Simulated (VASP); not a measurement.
Input of a VASP 6.6.1 run:

File INCAR:

```
SYSTEM = Cd
AGGAC = 1.0 ; AGGAX = 1.0
ALDAC = 0.0 ; ALDAX = 1.0
ALGO = Normal ; EDIFF = 1E-6
ENCUT = 520 ; GGA = B5
ISIF = 2 ; ISMEAR = -1
LASPH = .TRUE. ; LCHARG = .FALSE.
LREAL = .FALSE. ; LWAVE = .FALSE.
NBANDS = 19 ; NELM = 100
PREC = Accurate ; SIGMA = 0.1
```

The input KPOINTS:

```
k-points
0
G
  13 13 13
  0 0 0
```

POSCAR

```
Cd
1.0
    0.0000000000      3.5381217561      3.5381217561
    3.5381217561      0.0000000000      3.5381217561
    3.5381217561      3.5381217561      0.0000000000
Cd
2
Direct
    0.1250000000      0.1250000000      0.1250000000
    0.8750000000      0.8750000000      0.8750000000
```

Potentials or basis: VASP PAW PBE potentials, release 64 (Cd).

Launch:

```sh
$ cat potpaw_PBE.64/Cd/POTCAR > POTCAR
$ mpirun -np 1 vasp_std > vasp.out
```

Problem. Estimate the band gap on the k mesh.

Solution. Zero (bands 12 and 13 overlap by 3.27 eV).

Problem. What does it give for the pressure?

Solution. 0.0 GPa.

Caveat: the PAW data sets were made with another functional, which shifts forces and pressure a little.

Cost: the BLYP single point behind this (2 atoms in its input) took 2.3 min (wall time) on one MPI rank of Intel Xeon (Emerald Rapids). The host was shared with other jobs, which can slow a run.
